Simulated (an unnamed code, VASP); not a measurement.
CaSe in VASP and in the unnamed code

```
Ca Se
1.0
     0.00000    2.95600    2.95600
     2.95600    0.00000    2.95600
     2.95600    2.95600    0.00000
Ca Se
1 1
Direct
  0.50000 0.50000 0.50000
  0.00000 0.00000 0.00000
```

Alike in both runs: task single point; functional PBE-based global hybrid with a share of 0.35 of exact exchange; k mesh 4 × 4 × 4; occupations gaussian, width 0.05 eV; no spin polarisation.

|  | VASP | unnamed code |
| --- | --- | --- |
| version | VASP 6.6.1 | unnamed code |
| potentials or method | VASP PAW PBE potentials, release 64 (Ca_sv, Se) | scalar-relativistic, plane waves, PAW |
| plane-wave cutoff (eV) | 520 | 420 |
| valence electrons in the cell | 16 | 26 |

|  | VASP | unnamed code | unnamed code less VASP |
| --- | --- | --- | --- |
| gap on the k mesh at the Fermi level (eV) | 4.40 | 4.33 | -0.064 |
| least direct gap on the mesh (eV) | 5.50 | 5.45 | -0.050 |
| pressure (GPa) | 0.6 | 0.7 | +0.09 |

VASP's potentials were made for PBE, not for PBE-based global hybrid. The functional is the same, so the differences come from potentials, cutoffs and numerics. VASP's potentials hold 16 valence electrons a cell and the unnamed code's 26, so a difference there can come from the potentials and not from the codes. The unnamed code's warnings: stress exchange threshold loose, stress scf threshold loose.

The k mesh is coarse, so the values compare programs but aren't converged.

Run times:

- unnamed code: 4.8 s of wall time on 4 threads of an Arm Neoverse V2, started by `dft run input.yaml --threads 4 --pin off --max-ram 8192MiB --backend cpu --events-out ev --progress --plain --runs-dir out`.

Each run was timed once on a host shared with other jobs, which can slow it. A run may also have computed things that aren't shown. The unnamed code was a development build. These times show the scale of the cost.
